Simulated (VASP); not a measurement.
Input of a VASP 6.6.1 run:

INCAR

```
PREC     = Accurate       # precision mode
ENCUT    = 600            # plane-wave cutoff, eV
EDIFF    = 1E-8           # SCF threshold, eV
ISMEAR   = 0              # smearing method
SIGMA    = 0.01           # smearing width, eV
LREAL    = F              # projectors in reciprocal space
LASPH    = T              # aspherical terms in the spheres
NELM     = 100            # most SCF steps
ALGO     = Normal         # electronic algorithm
ISIF     = 3              # what is computed and relaxed
LWAVE    = F              # write WAVECAR
LCHARG   = F              # write CHGCAR
GGA      = PS             # functional
NBANDS   = 15             # bands
IBRION   = 6              # ionic algorithm
NFREE    = 2            
POTIM    = 0.015          # step
NSW      = 1              # ionic steps
```

Contents of KPOINTS:

```
Automatic mesh
0
Gamma
  6 6 6
```

The input POSCAR:

```
KBr
1.0
    0.0000000000      3.0171591813      3.0171591813
    3.0171591813      0.0000000000      3.0171591813
    3.0171591813      3.0171591813      0.0000000000
K Br
1 1
Direct
    0.0000000000      0.0000000000      0.0000000000
    0.5000000000      0.5000000000      0.5000000000
```

Potentials or basis: VASP PAW PBE potentials, release 64 (K_sv, Br).

Command:

```bash
$ cat potpaw_PBE.64/K_sv/POTCAR potpaw_PBE.64/Br/POTCAR > POTCAR
$ mpirun -np 1 vasp_std > vasp.out
```

(1) What does it give for the elastic constants C11, C12, C44?

(2) Predict the Voigt bulk modulus.

(3) Estimate the highest phonon frequency at Γ, LO-TO splitting left out.

Answers

(1) 116, 12, 1 GPa.

(2) 47 GPa.

(3) 187 cm⁻¹.

Note on the elastic constants: the cell is under a pressure of 7.2 GPa, the mean of the first three numbers on OUTCAR's first "in kB" line. By the convention of its IBRION = 6 tables, VASP leaves the pressure out of the nine constants of the upper-left block (C11, C12, …, C33). The slopes of stress against strain, which give the moduli and decide stability, include it. So 7.2 GPa was added to those nine, and the others, such as C44, are unchanged. That makes C11 116 GPa in place of 109, and the Voigt bulk modulus 47 GPa in place of 40.

Caveat: the cell is under stress, which shifts elastic constants; the PAW data sets were made with another functional, which shifts forces and pressure a little.

Time and hardware: the PBEsol elastic-constant run behind this (2 atoms in its input) took 20 min of wall time on one MPI rank of AMD EPYC 9755. The host was shared with other jobs.
